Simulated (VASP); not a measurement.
# MgMn3 (P4/mmm) in VASP: single point with PBEsol

Aim: the single point of MgMn3 with PBEsol.

All numbers are computed with VASP 6.6.1; they aren't measurements. Logs are shortened: lines on timing, memory, paths and dates and some standing lists are left out, and cuts for length are marked.

**1. The cell of the first run**

It takes space group P4/mmm (No. 123, tetragonal). The conventional cell has a = 3.813 Å, b = 3.813 Å, c = 3.656 Å, α = 90.00°, β = 90.00°, γ = 90.00°. Mg (site symmetry 4/mmm) has 12 Mn at 2.64 to 2.70 Å within 3.5 Å. Within 3.5 Å of Mn (site symmetry 4/mmm) lie 8 Mn at 2.64 Å and 4 Mg at 2.70 Å. Mn (site symmetry mmm) has 4 Mg at 2.64 Å and 8 Mn at 2.64 to 2.70 Å within 3.5 Å.

**2. Single point, PBEsol**

POSCAR

```
MgMn3
1.0
    3.8132780000      0.0000000000      0.0000000000
    0.0000000000      3.8132780000      0.0000000000
    0.0000000000      0.0000000000      3.6560290000
Mg Mn
1 3
Direct
    0.0000000000      0.0000000000      0.0000000000
    0.5000000000      0.5000000000      0.0000000000
    0.0000000000      0.5000000000      0.5000000000
    0.5000000000      0.0000000000      0.5000000000
```

INCAR.step1

```
SYSTEM = MgMn3
ALGO = Normal ; EDIFF = 1E-6
ENCUT = 520 ; GGA = PS
GGA_COMPAT = .FALSE. ; ISIF = 2
ISMEAR = -1 ; LASPH = .TRUE.
LCHARG = .TRUE. ; LMAXMIX = 4
LORBIT = 11 ; LREAL = .FALSE.
LWAVE = .FALSE. ; NBANDS = 28
NEDOS = 2001 ; NELM = 120
PREC = Accurate ; SIGMA = 0.1
```

KPOINTS.step1

```
k-points
0
G
  9 9 9
  0 0 0
```

INCAR.step2

```
SYSTEM = MgMn3
ALGO = Normal ; EDIFF = 1E-6
ENCUT = 520 ; GGA = PS
GGA_COMPAT = .FALSE. ; ICHARG = 11
ISIF = 2 ; ISMEAR = -5
LASPH = .TRUE. ; LCHARG = .FALSE.
LMAXMIX = 4 ; LORBIT = 10
LREAL = .FALSE. ; LWAVE = .FALSE.
NEDOS = 1001 ; NELM = 120
PREC = Accurate ; SIGMA = 0.1
```

KPOINTS.step2

```
k-points
0
G
  14 14 14
  0 0 0
```

Potentials or basis: VASP PAW PBE potentials, release 64 (Mg, Mn_pv).

Run with:

```sh
cat potpaw_PBE.64/Mg/POTCAR potpaw_PBE.64/Mn_pv/POTCAR > POTCAR
cp INCAR.step1 INCAR
cp KPOINTS.step1 KPOINTS
mpirun -np 1 vasp_std > vasp.out
cp INCAR.step2 INCAR
cp KPOINTS.step2 KPOINTS
mpirun -np 1 vasp_std > vasp.out
```

OUTCAR:

```text
SYSTEM = MgMn3
   EDIFF = 1E-6
   ENCUT = 520
   GGA = PS
   ICHARG = 11
   ISIF = 2
   ISMEAR = -5
   LASPH = .TRUE.
   LORBIT = 10
   LREAL = .FALSE.
   NELM = 120
   PREC = Accurate

 ion  position               nearest neighbor table
   1  0.000  0.000  0.000-   3 2.64   4 2.64   3 2.64   4 2.64   3 2.64   3 2.64   4 2.64   4 2.64
                             2 2.70   2 2.70   2 2.70   2 2.70
   2  0.500  0.500  0.000-   3 2.64   4 2.64   3 2.64   4 2.64   4 2.64   4 2.64   3 2.64   3 2.64
                             1 2.70   1 2.70   1 2.70   1 2.70
   3  0.000  0.500  0.500-   1 2.64   2 2.64   1 2.64   2 2.64   1 2.64   1 2.64   2 2.64   2 2.64
                             4 2.70   4 2.70   4 2.70   4 2.70
   4  0.500  0.000  0.500-   1 2.64   2 2.64   1 2.64   2 2.64   2 2.64   2 2.64   1 2.64   1 2.64
                             3 2.70   3 2.70   3 2.70   3 2.70

  LATTYP: Found a simple tetragonal cell.
 ALAT       =     3.8132780000
 C/A-ratio  =     0.9587627758

  Lattice vectors:

 A1 = (   3.8132780000,   0.0000000000,   0.0000000000)
 A2 = (   0.0000000000,   3.8132780000,   0.0000000000)
 A3 = (   0.0000000000,   0.0000000000,   3.6560290000)

Analysis of symmetry for initial positions (statically):
=====================================================================
 Subroutine PRICEL returns:
 Original cell was already a primitive cell.

 Routine SETGRP: Setting up the symmetry group for a
 simple tetragonal supercell.

 Subroutine GETGRP returns: Found 16 space group operations
 (whereof 16 operations were pure point group operations)
 out of a pool of 16 trial point group operations.

The static configuration has the point symmetry D_4h.

Analysis of symmetry for dynamics (positions and initial velocities):
=====================================================================
 Subroutine PRICEL returns:
 Original cell was already a primitive cell.

 Routine SETGRP: Setting up the symmetry group for a
 simple tetragonal supercell.

 Subroutine GETGRP returns: Found 16 space group operations
 (whereof 16 operations were pure point group operations)
 out of a pool of 16 trial point group operations.

The dynamic configuration has the point symmetry D_4h.

 Subroutine INISYM returns: Found 16 space group operations
 (whereof 16 operations are pure point group operations),
 and found     1 'primitive' translations

----------------------------------------------------------------------------------------

                                     Primitive cell

  volume of cell :      53.1626

  direct lattice vectors                    reciprocal lattice vectors
     3.813278000  0.000000000  0.000000000     0.262241567  0.000000000  0.000000000
     0.000000000  3.813278000  0.000000000     0.000000000  0.262241567  0.000000000
     0.000000000  0.000000000  3.656029000     0.000000000  0.000000000  0.273520806

  length of vectors
     3.813278000  3.813278000  3.656029000     0.262241567  0.262241567  0.273520806

  position of ions in fractional coordinates (direct lattice)
     0.000000000  0.000000000  0.000000000
     0.500000000  0.500000000  0.000000000
     0.000000000  0.500000000  0.500000000
     0.500000000  0.000000000  0.500000000

  ion indices of the primitive-cell ions
   primitive index   ion index
                 1           1
                 2           2
                 3           3
                 4           4

----------------------------------------------------------------------------------------

 KPOINTS: k-points

Automatic generation of k-mesh.
 Grid dimensions read from file:
 generate k-points for:   14   14   14

 Generating k-lattice:

  Cartesian coordinates                     Fractional coordinates (reciprocal lattice)
     0.018731541  0.000000000  0.000000000     0.071428571  0.000000000  0.000000000
     0.000000000  0.018731541  0.000000000     0.000000000  0.071428571  0.000000000
     0.000000000  0.000000000  0.019537200     0.000000000  0.000000000  0.071428571

  Length of vectors
     0.018731541  0.018731541  0.019537200

  Shift w.r.t. Gamma in fractional coordinates (k-lattice)
     0.000000000  0.000000000  0.000000000

 TETIRR: Found   4116 inequivalent tetrahedra from    16464

 Subroutine IBZKPT returns following result:
 ===========================================

 Found    288 irreducible k-points:

 Following reciprocal coordinates:
            Coordinates               Weight
  0.000000  0.000000  0.000000      1.000000
  0.071429  0.000000  0.000000      4.000000
  0.142857  0.000000  0.000000      4.000000
  0.214286  0.000000  0.000000      4.000000
  0.285714  0.000000  0.000000      4.000000
  0.357143  0.000000  0.000000      4.000000
[... 16 lines left out ...]
  0.285714  0.214286  0.000000      8.000000
  0.357143  0.214286  0.000000      8.000000
 [... further k-points ...]
   k-points           NKPTS =    288   k-points in BZ     NKDIM =    288   number of bands    NBANDS=     24
   number of dos      NEDOS =   1001   number of ions     NIONS =      4
   total plane-waves  NPLWV =  21952
   dimension x,y,z NGX =    28 NGY =   28 NGZ =   28
   dimension x,y,z NGXF=    56 NGYF=   56 NGZF=   56
   ions per type =               1   3
   NGX,Y,Z   is equivalent  to a cutoff of  12.21, 12.21, 12.73 a.u.
   NGXF,Y,Z  is equivalent  to a cutoff of  24.41, 24.41, 25.46 a.u.
 SYSTEM =  MgMn3
   PREC   = accura    normal or accurate (medium, high low for compatibility)
   ISTART =      0    job   : 0-new  1-cont  2-samecut
   ICHARG =     11    charge: 1-file 2-atom 10-const
   ISPIN  =      1    spin polarized calculation?
   LNONCOLLINEAR =      F non collinear calculations
   LSORBIT =      F    spin-orbit coupling
   LASPH  =      T    aspherical Exc in radial PAW
   ENCUT  =  520.0 eV  38.22 Ry    6.18 a.u.   7.09  7.09  6.80*2*pi/ulx,y,z
   NELM   =    120;   NELMIN=  2; NELMDL=  0     # of ELM steps
   EDIFF  = 0.1E-05   stopping-criterion for ELM
   LREAL  =      F    real-space projection
   EDIFFG = 0.1E-04   stopping-criterion for IOM
   NSW    =      0    number of steps for IOM
   IBRION =     -1    ionic relax: 0-MD 1-quasi-New 2-CG
   NFREE  =      0    steps in history (QN), initial steepest desc. (CG)
   ISIF   =      2    stress and relaxation
   ISYM   =      2    0-nonsym 1-usesym 2-fastsym
   POTIM  = 0.5000    time-step for ionic-motion
   TEBEG  =    0.0;   TEEND  =   0.0 temperature during run
   PSTRESS=    0.0 pullay stress
   NELECT =      41.0000    total number of electrons
   NUPDOWN=      -1.0000    fix difference up-down
   EMIN   =  10.00;   EMAX   =-10.00  energy-range for DOS
   EFERMI =   0.00;   METHOD = LEGACY
   ISMEAR =    -5;   SIGMA  =   0.10  broadening in eV -4-tet -1-fermi 0-gaus
   EFERMI_NEDOS =   21; number of points for ismear=-14 and -15
   IALGO  =     38    algorithm
   IMIX   =      4    mixing-type and parameters
     AMIX     =   0.40;   BMIX     =  1.00
     AMIX_MAG =   1.60;   BMIX_MAG =  1.00
  volume/ion in A,a.u.               =      13.29        89.69
  Fermi-wavevector in a.u.,A,eV,Ry     =   1.501299  2.837044 30.666163  2.253899
  Thomas-Fermi vector in A             =   2.612688
   LORBIT       =     10    0 simple, 1 ext, 2 COOP (PROOUT), +10 PAW based schemes
   GGA     = PS    functional components
   LHFCALC =     F    Hartree Fock is set to
   AEXX    =    0.0000 exact exchange contribution
   IVDW    =     0    specifies the selected vdW correction
   LEPSILON=     F    determine dielectric tensor
   LRPA    =     F    only Hartree local field effects (RPA)
 non-spin polarized calculation
 Fermi weights with tetrahedron method with Bloechl corrections
  energy-cutoff  :      520.00
  volume of cell :       53.16
 maximum number of plane-waves:      1446

 number of electron      41.0000005 magnetization

 Free energy of the ion-electron system (eV)
  ---------------------------------------------------
  ext. energy  EPLUGINS =         0.00000000
  ---------------------------------------------------
  free energy    TOTEN  =       -27.94102227 eV

  energy without entropy =      -27.94102227  energy(sigma->0) =      -27.94102227

 E-fermi :   7.0446     XC(G=0): -12.2873

 val. band max:        7.0728222059   @ k =   0.0000   0.0000   0.4286
 cond. band min:       7.0213766014   @ k =   0.4286   0.4286   0.0000
 fundamental gap:     -0.0514456046
 Fermi energy:         7.0446337550

 k-point     1 :       0.0000    0.0000    0.0000
  band No.  band energies     occupation
      1     -40.8147      2.00000
      2     -40.8009      2.00000
      3     -40.8009      2.00000
      4     -40.6054      2.00000
      5     -40.6054      2.00000
      6     -40.5947      2.00000
[... 16 lines left out ...]
     23       8.4743      0.00000
     24       8.5940      0.00000

 k-point     2 :       0.0714    0.0000    0.0000
  band No.  band energies     occupation
      1     -40.8131      2.00000
      2     -40.7998      2.00000
      3     -40.7979      2.00000
      4     -40.6062      2.00000
      5     -40.6050      2.00000
      6     -40.5951      2.00000
[... 16 lines left out ...]
     23       8.2788      0.00000
     24       8.4285      0.00000

 k-point     3 :       0.1429    0.0000    0.0000
  band No.  band energies     occupation
      1     -40.8084      2.00000
      2     -40.7968      2.00000
      3     -40.7893      2.00000
      4     -40.6086      2.00000
      5     -40.6036      2.00000
      6     -40.5966      2.00000
[... 16 lines left out ...]
     23       8.0993      0.00000
     24       8.1877      0.00000
[... 514 lines left out ...]
 k-point    23 :       0.2857    0.2143    0.0000
  band No.  band energies     occupation
      1     -40.7870      2.00000
      2     -40.7783      2.00000
      3     -40.7357      2.00000
      4     -40.6345      2.00000
      5     -40.6128      2.00000
      6     -40.6041      2.00000
[... 16 lines left out ...]
     23       7.5316      0.00000
     24       7.6800      0.00000

 k-point    24 :       0.3571    0.2143    0.0000
  band No.  band energies     occupation
      1     -40.7824      2.00000
      2     -40.7694      2.00000
      3     -40.7195      2.00000
      4     -40.6456      2.00000
      5     -40.6284      2.00000
      6     -40.6076      2.00000
[... 16 lines left out ...]
     23       7.3807      0.00000
     24       7.6240      0.00000

 [... further k-points ...]
[... 5 lines left out ...]
  --------------------------------------------------------------------------------------
  -------------------------------------------------------------------------------------
  Total       -6.6673894     -6.6673894     -6.5401569      0.0000000     -0.0000000      0.0000000
  in kB     -200.9369639   -200.9369639   -197.1025238      0.0000000     -0.0000000      0.0000000
  external PRESSURE =    -199.6588172 kB  Pullay stress =       0.0000000 kB

 VOLUME and BASIS-vectors are now :
 -----------------------------------------------------------------------------
  energy-cutoff  :      520.00
  volume of cell :       53.16
      direct lattice vectors                 reciprocal lattice vectors
     3.813278000  0.000000000  0.000000000     0.262241567  0.000000000  0.000000000
     0.000000000  3.813278000  0.000000000     0.000000000  0.262241567  0.000000000
     0.000000000  0.000000000  3.656029000     0.000000000  0.000000000  0.273520806

 POSITION                                       TOTAL-FORCE (eV/Angst)
 -----------------------------------------------------------------------------------
      0.00000      0.00000      0.00000         0.000000      0.000000      0.000000
      1.90664      1.90664      0.00000         0.000000      0.000000      0.000000
      0.00000      1.90664      1.82801         0.000000      0.000000      0.000000
      1.90664      0.00000      1.82801         0.000000      0.000000      0.000000
 -----------------------------------------------------------------------------------
    total drift:                                0.000000      0.000000      0.000000

  FREE ENERGIE OF THE ION-ELECTRON SYSTEM (eV)
  ---------------------------------------------------
  free  energy   TOTEN  =       -27.9410222737 eV

  energy  without entropy=      -27.9410222737  energy(sigma->0) =      -27.94102227

 total charge

# of ion       s       p       d       tot
------------------------------------------
    1        0.230   0.229   0.046   0.505
    2        0.364   6.267   5.021  11.652
    3        0.357   6.263   5.091  11.711
    4        0.357   6.263   5.091  11.711
--------------------------------------------------
tot          1.308  19.022  15.249  35.579
```

Run time: 2.7 min. Hardware: 1 thread of Intel Xeon (Emerald Rapids), shared host; peak memory 0.41 GiB.

Results:

```
Valence electrons inside the program's atomic spheres : Mg 0.51; Mn 11.65, 11.71 (each value once)
```

Levels at points of the mesh, in eV from the Fermi level:
| k point | band 19 | band 20 | band 21 | band 22 | band 23 | band 24 |
| --- | --- | --- | --- | --- | --- | --- |
| (0.00, 0.00, 0.00) | -0.04 | 0.61 | 0.77 | 1.26 | 1.43 | 1.55 |
| (0.50, 0.00, 0.00) | -0.60 | -0.54 | -0.18 | 0.10 | 0.17 | 0.22 |
| (0.50, 0.50, 0.00) | -0.83 | -0.25 | -0.20 | -0.20 | -0.16 | 0.33 |
| (0.00, 0.00, 0.50) | -0.62 | -0.30 | -0.04 | 0.04 | 0.04 | 0.29 |
| (0.50, 0.00, 0.50) | -0.85 | -0.18 | -0.16 | -0.15 | 0.07 | 0.40 |
| (0.50, 0.50, 0.50) | -0.32 | -0.21 | -0.16 | -0.16 | 0.20 | 0.21 |

Caveat: the PAW data sets were made with another functional, which shifts forces and pressure a little; the run has no spin polarisation. Spin polarisation is off, so any magnetic state and its effect on volume and gap are missing.
